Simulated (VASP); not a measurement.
# SnC2 (Immm) in VASP: a series of runs

SnC2 is run at these levels: PBEsol; tasks: single point, relaxation of cell and atoms.

All numbers are computed with VASP 6.6.1; they aren't measurements. Logs are shortened: lines on timing, memory, paths and dates and some standing lists are left out, and cuts for length are marked.

### 1 The cell of the first run

Symmetry: Immm, No. 71, orthorhombic system. Conventional cell: a = 3.399 Å, b = 4.308 Å, c = 5.632 Å, α = 90.00°, β = 90.00°, γ = 90.00°. Sn (site symmetry mmm) has 8 C at 2.26 to 2.89 Å within 3.0 Å. C (site symmetry m2m) has 1 C at 1.33 Å within 1.8 Å.

### 2 Single point, PBEsol

Contents of INCAR:

```
SYSTEM = SnC2
PREC     = Accurate       ! precision mode
ENCUT    = 520            ! plane-wave cutoff, eV
EDIFF    = 1E-7           ! SCF threshold, eV
ISMEAR   = 0              ! smearing method
SIGMA    = 0.1            ! smearing width, eV
LREAL    = .False.        ! projectors in reciprocal space
LASPH    = .True.         ! aspherical terms in the spheres
NELM     = 80             ! most SCF steps
ALGO     = Normal         ! electronic algorithm
ISIF     = 2              ! what is computed and relaxed
LWAVE    = .False.        ! write WAVECAR
LCHARG   = .True.         ! write CHGCAR
GGA      = PS             ! functional
LELF     = .True.         ! ELF
LVHAR    = .True.       
NBANDS   = 18             ! bands
```

Contents of KPOINTS:

```
Automatic mesh
0
Gamma
  8 8 8
  0 0 0
```

Contents of POSCAR:

```
SnC2
1.0
   -1.6992811195      2.1540363989      2.8159806302
    1.6992811195     -2.1540363989      2.8159806302
    1.6992811195      2.1540363989     -2.8159806302
Sn C
1 2
Direct
    0.0000000000      0.0000000000      0.0000000000
    0.3454717013      0.5000000000      0.8454717013
    0.6545282987      0.5000000000      0.1545282987
```

Potentials or basis: VASP PAW PBE potentials, release 64 (Sn_d, C).

On the command line:

```bash
> cat potpaw_PBE.64/Sn_d/POTCAR potpaw_PBE.64/C/POTCAR > POTCAR
> mpirun -np 1 vasp_std > vasp.out
```

OUTCAR:

```text
SYSTEM = SnC2
   PREC = Accurate
   ENCUT = 520
   EDIFF = 1E-7
   ISMEAR = 0
   LREAL = .False.
   LASPH = .True.
   NELM = 80
   ISIF = 2
   GGA = PS

 ion  position               nearest neighbor table
   1  0.000  0.000  0.000-   2 2.26   3 2.26   2 2.26   3 2.26   2 2.89   3 2.89   3 2.89   2 2.89

   2  0.345  0.500  0.845-   3 1.33   1 2.26   1 2.26   1 2.89   1 2.89
   3  0.655  0.500  0.155-   2 1.33   1 2.26   1 2.26   1 2.89   1 2.89

  LATTYP: Found a body centered orthorhombic cell.
 ALAT       =     3.3985622390
 B/A-ratio  =     1.2676162727
 C/A-ratio  =     1.6571599589

  Lattice vectors:

 A1 = (  -1.6992811195,   2.1540363989,   2.8159806302)
 A2 = (   1.6992811195,  -2.1540363989,   2.8159806302)
 A3 = (   1.6992811195,   2.1540363989,  -2.8159806302)

Analysis of symmetry for initial positions (statically):
=====================================================================
 Subroutine PRICEL returns:
 Original cell was already a primitive cell.

 Routine SETGRP: Setting up the symmetry group for a
 body centered orthorhombic supercell.

 Subroutine GETGRP returns: Found  8 space group operations
 (whereof  8 operations were pure point group operations)
 out of a pool of  8 trial point group operations.

The static configuration has the point symmetry D_2h.

Analysis of symmetry for dynamics (positions and initial velocities):
=====================================================================
 Subroutine PRICEL returns:
 Original cell was already a primitive cell.

 Routine SETGRP: Setting up the symmetry group for a
 body centered orthorhombic supercell.

 Subroutine GETGRP returns: Found  8 space group operations
 (whereof  8 operations were pure point group operations)
 out of a pool of  8 trial point group operations.

The dynamic configuration has the point symmetry D_2h.

 Subroutine INISYM returns: Found  8 space group operations
 (whereof  8 operations are pure point group operations),
 and found     1 'primitive' translations

----------------------------------------------------------------------------------------

                                     Primitive cell

  volume of cell :      41.2295

  direct lattice vectors                    reciprocal lattice vectors
    -1.699281119  2.154036399  2.815980630     0.000000000  0.232122354  0.177558040
     1.699281119 -2.154036399  2.815980630     0.294242073  0.000000000  0.177558040
     1.699281119  2.154036399 -2.815980630     0.294242073  0.232122354  0.000000000

  length of vectors
     3.931561527  3.931561527  3.931561527     0.292245863  0.343664451  0.374778848

  position of ions in fractional coordinates (direct lattice)
     0.000000000  0.000000000  0.000000000
     0.345471701  0.500000000  0.845471701
     0.654528299  0.500000000  0.154528299

  ion indices of the primitive-cell ions
   primitive index   ion index
                 1           1
                 2           2
                 3           3

----------------------------------------------------------------------------------------

 KPOINTS: Automatic mesh

Automatic generation of k-mesh.
 Grid dimensions read from file:
 generate k-points for:    8    8    8

 Generating k-lattice:

  Cartesian coordinates                     Fractional coordinates (reciprocal lattice)
     0.000000000  0.029015294  0.022194755     0.125000000  0.000000000  0.000000000
     0.036780259  0.000000000  0.022194755     0.000000000  0.125000000 -0.000000000
     0.036780259  0.029015294  0.000000000     0.000000000 -0.000000000  0.125000000

  Length of vectors
     0.036530733  0.042958056  0.046847356

  Shift w.r.t. Gamma in fractional coordinates (k-lattice)
     0.000000000  0.000000000  0.000000000

 Subroutine IBZKPT returns following result:
 ===========================================

 Found     95 irreducible k-points:

 Following reciprocal coordinates:
            Coordinates               Weight
  0.000000  0.000000  0.000000      1.000000
  0.125000  0.000000  0.000000      4.000000
  0.250000  0.000000  0.000000      4.000000
  0.375000  0.000000 -0.000000      4.000000
  0.500000  0.000000  0.000000      2.000000
  0.000000  0.125000  0.000000      4.000000
[... 16 lines left out ...]
  0.125000  0.375000 -0.000000      8.000000
  0.250000  0.375000  0.000000      8.000000
 [... further k-points ...]
   k-points           NKPTS =     95   k-points in BZ     NKDIM =     95   number of bands    NBANDS=     18
   number of dos      NEDOS =    301   number of ions     NIONS =      3
   total plane-waves  NPLWV =  27000
   dimension x,y,z NGX =    30 NGY =   30 NGZ =   30
   dimension x,y,z NGXF=    60 NGYF=   60 NGZF=   60
   ions per type =               1   2
   NGX,Y,Z   is equivalent  to a cutoff of  12.69, 12.69, 12.69 a.u.
   NGXF,Y,Z  is equivalent  to a cutoff of  25.37, 25.37, 25.37 a.u.
 SYSTEM =  SnC2
   PREC   = accura    normal or accurate (medium, high low for compatibility)
   ISTART =      0    job   : 0-new  1-cont  2-samecut
   ICHARG =      2    charge: 1-file 2-atom 10-const
   ISPIN  =      1    spin polarized calculation?
   LNONCOLLINEAR =      F non collinear calculations
   LSORBIT =      F    spin-orbit coupling
   LASPH  =      T    aspherical Exc in radial PAW
   ENCUT  =  520.0 eV  38.22 Ry    6.18 a.u.   7.31  7.31  7.31*2*pi/ulx,y,z
   NELM   =     80;   NELMIN=  2; NELMDL= -5     # of ELM steps
   EDIFF  = 0.1E-06   stopping-criterion for ELM
   LREAL  =      F    real-space projection
   EDIFFG = 0.1E-05   stopping-criterion for IOM
   NSW    =      0    number of steps for IOM
   IBRION =     -1    ionic relax: 0-MD 1-quasi-New 2-CG
   NFREE  =      0    steps in history (QN), initial steepest desc. (CG)
   ISIF   =      2    stress and relaxation
   ISYM   =      2    0-nonsym 1-usesym 2-fastsym
   POTIM  = 0.5000    time-step for ionic-motion
   TEBEG  =    0.0;   TEEND  =   0.0 temperature during run
   PSTRESS=    0.0 pullay stress
   NELECT =      22.0000    total number of electrons
   NUPDOWN=      -1.0000    fix difference up-down
   EMIN   =  10.00;   EMAX   =-10.00  energy-range for DOS
   EFERMI =   0.00;   METHOD = LEGACY
   ISMEAR =     0;   SIGMA  =   0.10  broadening in eV -4-tet -1-fermi 0-gaus
   EFERMI_NEDOS =   21; number of points for ismear=-14 and -15
   IALGO  =     38    algorithm
   IMIX   =      4    mixing-type and parameters
     AMIX     =   0.40;   BMIX     =  1.00
     AMIX_MAG =   1.60;   BMIX_MAG =  1.00
  volume/ion in A,a.u.               =      13.74        92.74
  Fermi-wavevector in a.u.,A,eV,Ry     =   1.327842  2.509258 23.989309  1.763164
  Thomas-Fermi vector in A             =   2.457124
   LORBIT       =      0    0 simple, 1 ext, 2 COOP (PROOUT), +10 PAW based schemes
   GGA     = PS    functional components
   LHFCALC =     F    Hartree Fock is set to
   AEXX    =    0.0000 exact exchange contribution
   IVDW    =     0    specifies the selected vdW correction
   LEPSILON=     F    determine dielectric tensor
   LRPA    =     F    only Hartree local field effects (RPA)
 non-spin polarized calculation
 Gauss-broadening in eV      SIGMA  =   0.10
  energy-cutoff  :      520.00
  volume of cell :       41.23
 maximum number of plane-waves:      1129
 NGX is ok and might be reduce to    30
   NGX = 15   NGY = 15   NGZ = 15

 number of electron      22.0000004 magnetization

 Free energy of the ion-electron system (eV)
  ---------------------------------------------------
  ext. energy  EPLUGINS =         0.00000000
  ---------------------------------------------------
  free energy    TOTEN  =       -19.92270963 eV

  energy without entropy =      -19.91608764  energy(sigma->0) =      -19.91939863

 E-fermi :   8.0027     XC(G=0): -11.0482

 val. band max:        7.9977299008   @ k =   0.1250   0.0000   0.0000
 cond. band min:       8.0051260192   @ k =  -0.2500  -0.2500   0.1250
 fundamental gap:      0.0073961184
 Fermi energy:         8.0026959229

 k-point     1 :       0.0000    0.0000    0.0000
  band No.  band energies     occupation
      1     -14.1829      2.00000
      2     -14.0803      2.00000
      3     -14.0399      2.00000
      4     -13.9550      2.00000
      5     -13.9449      2.00000
      6      -8.3746      2.00000
[... 10 lines left out ...]
     17      16.5492      0.00000
     18      17.3098      0.00000

 k-point     2 :       0.1250    0.0000    0.0000
  band No.  band energies     occupation
      1     -14.1860      2.00000
      2     -14.0765      2.00000
      3     -14.0378      2.00000
      4     -13.9553      2.00000
      5     -13.9444      2.00000
      6      -8.2560      2.00000
[... 10 lines left out ...]
     17      16.6632      0.00000
     18      17.4672      0.00000

 k-point     3 :       0.2500    0.0000    0.0000
  band No.  band energies     occupation
      1     -14.1934      2.00000
      2     -14.0673      2.00000
      3     -14.0333      2.00000
      4     -13.9555      2.00000
      5     -13.9430      2.00000
      6      -7.9292      2.00000
[... 10 lines left out ...]
     17      16.6425      0.00000
     18      18.1887      0.00000

 k-point     4 :       0.3750    0.0000   -0.0000
  band No.  band energies     occupation
      1     -14.2009      2.00000
      2     -14.0585      2.00000
      3     -14.0298      2.00000
      4     -13.9548      2.00000
      5     -13.9414      2.00000
      6      -7.5125      2.00000
[... 375 lines left out ...]
      4     -14.0220      2.00000
      5     -13.8580      2.00000
      6      -7.3004      2.00000
[... 10 lines left out ...]
     17      19.2560      0.00000
     18      19.8345      0.00000

 k-point    23 :       0.1250    0.3750   -0.0000
  band No.  band energies     occupation
      1     -14.1357      2.00000
      2     -14.0724      2.00000
      3     -14.0696      2.00000
      4     -14.0216      2.00000
      5     -13.8577      2.00000
      6      -7.1182      2.00000
[... 10 lines left out ...]
     17      18.4228      0.00000
     18      19.0492      0.00000

 k-point    24 :       0.2500    0.3750    0.0000
  band No.  band energies     occupation
      1     -14.1392      2.00000
      2     -14.0750      2.00000
      3     -14.0636      2.00000
      4     -14.0298      2.00000
      5     -13.8551      2.00000
      6      -6.8721      2.00000
[... 10 lines left out ...]
     17      17.2102      0.00000
     18      18.6797      0.00000

 [... further k-points ...]

------------------------ aborting loop because EDIFF is reached ----------------------------------------

  FORCE on cell =-STRESS in cart. coord.  units (eV):
  Direction    XX          YY          ZZ          XY          YZ          ZX
  --------------------------------------------------------------------------------------
  -------------------------------------------------------------------------------------
  Total       -0.0159692      0.1589759      0.0204530      0.0000000      0.0000000      0.0000000
  in kB       -0.6205648      6.1778020      0.7948021      0.0000000      0.0000000      0.0000000
  external PRESSURE =       2.1173464 kB  Pullay stress =       0.0000000 kB

 VOLUME and BASIS-vectors are now :
 -----------------------------------------------------------------------------
  energy-cutoff  :      520.00
  volume of cell :       41.23
      direct lattice vectors                 reciprocal lattice vectors
    -1.699281119  2.154036399  2.815980630     0.000000000  0.232122354  0.177558040
     1.699281119 -2.154036399  2.815980630     0.294242073  0.000000000  0.177558040
     1.699281119  2.154036399 -2.815980630     0.294242073  0.232122354  0.000000000

 POSITION                                       TOTAL-FORCE (eV/Angst)
 -----------------------------------------------------------------------------------
      0.00000      0.00000      0.00000         0.000000      0.000000     -0.000000
      1.69928      1.48832      0.00000        -0.000000     -0.098711     -0.000000
      0.00000      0.66572      2.81598        -0.000000      0.098711      0.000000
 -----------------------------------------------------------------------------------
    total drift:                                0.000000      0.000000     -0.000000

  FREE ENERGIE OF THE ION-ELECTRON SYSTEM (eV)
  ---------------------------------------------------
  free  energy   TOTEN  =       -19.9227096285 eV

  energy  without entropy=      -19.9160876388  energy(sigma->0) =      -19.91939863
```

Run time: 2 min. Hardware: 1 thread of Intel Xeon Platinum 8259CL at 2.50GHz (Skylake/Cascade Lake), shared host; peak memory 0.21 GiB.

Results:

```yaml
Free_energy: -19.9227 eV
Pressure: 0.2 GPa
Largest_force: 0.099 eV/Å
Band_gap_on_the_k_mesh: zero (bands 11 and 12 overlap by 1.88 eV)
```

Forces in eV/Å, atoms in the order of the input:
```
Sn   0.000  0.000  0.000
C    0.000 -0.099  0.000
C    0.000  0.099  0.000
```

Stress tensor (GPa, compression positive):
```
-0.06  0.00  0.00
 0.00  0.62  0.00
 0.00  0.00  0.08
```

Caveat: the PAW data sets were made with another functional, which shifts forces and pressure a little; spin-orbit coupling is left out, which moves the levels of the heavy elements.

### 3 Relaxation of cell and atoms, PBEsol

This run uses another cell than the first one, of 12.46 Å³/atom.

Contents of INCAR:

```
PREC     = Accurate       # precision mode
ENCUT    = 600            # plane-wave cutoff, eV
EDIFF    = 1E-6           # SCF threshold, eV
ISMEAR   = 0              # smearing method
SIGMA    = 0.1            # smearing width, eV
LREAL    = False          # projectors in reciprocal space
LASPH    = True           # aspherical terms in the spheres
NELM     = 80             # most SCF steps
ALGO     = Normal         # electronic algorithm
ISIF     = 3              # what is computed and relaxed
LWAVE    = False          # write WAVECAR
LCHARG   = False          # write CHGCAR
GGA      = PS             # functional
IBRION   = 2              # ionic algorithm
NSW      = 100            # ionic steps
EDIFFG   = -0.05          # ionic threshold
```

Contents of KPOINTS:

```
Automatic mesh
0
Gamma
  8 8 8
```

Contents of POSCAR:

```
SnC2
1.0
   -1.7238755000      2.2227718019      2.4382656833
    1.7238755000     -2.2227718019      2.4382656833
    1.7238755000      2.2227718019     -2.4382656833
Sn C
1 2
Direct
    0.0000000000      0.0000000000      0.0000000000
    0.3712390700      0.5000000000      0.8712390700
    0.6287609300      0.5000000000      0.1287609300
```

Potentials or basis: VASP PAW PBE potentials, release 64 (Sn_d, C).

On the command line:

```bash
> cat potpaw_PBE.64/Sn_d/POTCAR potpaw_PBE.64/C/POTCAR > POTCAR
> mpirun -np 1 vasp_std > vasp.out
```

Run time: 26 min. Hardware: 1 thread of Intel Xeon Platinum 8259CL at 2.50GHz (Skylake/Cascade Lake), shared host; peak memory 0.23 GiB.

The run converged. Its results:

| Item | Value |
| --- | --- |
| Free energy | -19.9217 eV |
| Relaxed volume | 13.82 Å³/atom |
| Relaxed cell | a = 3.948 Å, b = 3.948 Å, c = 3.948 Å, α = 129.18°, β = 113.96°, γ = 87.83° |
| Space group after relaxing (to 0.1 Å) | Immm (No. 71) |
| Pressure after relaxing | -0.1 GPa |
| Largest force after relaxing | 0.012 eV/Å |
| Band gap on the k mesh | zero (bands 11 and 12 overlap by 1.99 eV) |

Forces in eV/Å, atoms in the order of the input:
```
Sn   0.000  0.000  0.000
C    0.000 -0.012  0.000
C    0.000  0.012  0.000
```

Stress tensor (GPa, compression positive):
```
 0.09  0.00  0.00
 0.00  0.15  0.00
 0.00  0.00 -0.44
```

Final structure:
```
CELL_PARAMETERS angstrom
-1.69404 2.15142 2.84409
1.69404 -2.15142 2.84409
1.69404 2.15142 -2.84409
ATOMIC_POSITIONS crystal
Sn 0.00000 0.00000 0.00000
C 0.34509 0.50000 0.84509
C 0.65491 0.50000 0.15491
```

Levels at points of the mesh, in eV from the Fermi level:
| k point | band 8 | band 9 | band 10 | band 11 | band 12 | band 13 | band 14 | band 15 |
| --- | --- | --- | --- | --- | --- | --- | --- | --- |
| (0.00, 0.00, 0.00) | -7.10 | -3.84 | -3.45 | 0.42 | 2.26 | 2.62 | 2.68 | 6.47 |
| (0.50, 0.00, 0.00) | -4.72 | -4.20 | -3.13 | -1.48 | -0.30 | 1.64 | 4.16 | 5.99 |
| (0.00, 0.50, 0.00) | -7.08 | -5.88 | -3.80 | -2.25 | 0.51 | 0.92 | 2.70 | 7.38 |
| (0.50, 0.50, 0.00) | -7.21 | -6.45 | -4.96 | -2.55 | 0.33 | 4.14 | 5.96 | 6.33 |
| (0.50, 0.50, 0.50) | -8.45 | -7.61 | -4.75 | 1.06 | 3.38 | 3.89 | 4.73 | 5.37 |

Caveat: the PAW data sets were made with another functional, which shifts forces and pressure a little; spin-orbit coupling is left out, which moves the levels of the heavy elements.

(Continued in part 2 of 2.)
